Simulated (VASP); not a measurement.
Here is a VASP 6.6.1 calculation.

Contents of INCAR:

```
  PREC = Accurate
  ENCUT = 520
  EDIFF = 1E-6
  ISMEAR = 0
  SIGMA = 0.1
  LREAL = F
  LASPH = T
  NELM = 60
  ALGO = Normal
  ISIF = 2
  LWAVE = F
  LCHARG = F
  GGA = PS
  NBANDS = 16
```

Contents of KPOINTS:

```
Automatic mesh
0
Gamma
  12 12 8
```

Contents of POSCAR:

```
Te
1.0
    4.3823423332      0.0000000000      0.0000000000
   -2.1911711666      3.7952197886      0.0000000000
    0.0000000000      0.0000000000      5.9527430988
Te
3
Direct
    0.2783619184      0.0000000000      0.3333333333
    0.0000000000      0.2783619184      0.6666666667
    0.7216380816      0.7216380816      0.0000000000
```

Potentials or basis: VASP PAW PBE potentials, release 64 (Te).

Command:

```console
$ cat potpaw_PBE.64/Te/POTCAR > POTCAR
$ mpirun -np 1 vasp_std > vasp.out
```

(1) Estimate the band gap on the k mesh.

(2) Predict the pressure.

Results:

(1) 0.05 eV.

(2) -0.8 GPa.

Caveat: the smearing spreads over this small gap; the PAW data sets were made with another functional, which shifts forces and pressure a little; spin-orbit coupling is left out, which moves the levels of the heavy elements.

The PBEsol single point behind this (3 atoms in its input) took 69 s of wall time on one MPI rank of Intel Xeon 6975P-C (Granite Rapids). The host was shared with other jobs.
